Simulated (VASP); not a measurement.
The system is LaYN2.

```
Y La N
1.0
     4.05155    0.00000    0.00000
    -2.02578    3.50875    0.00000
     0.00000    0.00000    5.54344
Y La N
1 1 2
Direct
  0.33333 0.66667 0.97675
  0.66667 0.33333 0.46486
  0.33333 0.66667 0.38338
  0.66667 0.33333 0.92500
```

Base run:

```yaml
Program: VASP 6.6.1
Functional: r2SCAN
Potentials_or_basis: VASP PAW PBE potentials, release 64 (Y_sv, La, N)
Cutoff: 660 eV
k_mesh: 6 × 6 × 4
Occupations: gaussian, width 0.01 eV
Spin: no spin polarisation
```

Its results: band gap on the k mesh 2.19 eV (least direct gap 2.32 eV); pressure -0.1 GPa; largest force 0.029 eV/Å.

The run is repeated on the same cell with these changes: functional from r2SCAN to PBE; cutoff from 660 eV to 600 eV. What comes out?

Band gap on the k mesh 1.83 eV (least direct gap 1.93 eV); pressure 0.4 GPa; largest force 0.025 eV/Å.

Caveats: spin-orbit coupling is left out, which moves the levels of the heavy elements; the PAW data sets were made with another functional, which shifts forces and pressure a little (at least some runs).

A k mesh can miss the band edges.

Wall time of the runs with 4 atoms in the input: PBE single point, 2.4 min on one MPI rank of Intel Xeon (Emerald Rapids); r2SCAN single point, 4.3 min on one MPI rank of Intel Xeon 8481C. Launch command: `mpirun -np 1 vasp_std > vasp.out`. This isn't a like-for-like benchmark. The hosts were shared with other jobs.
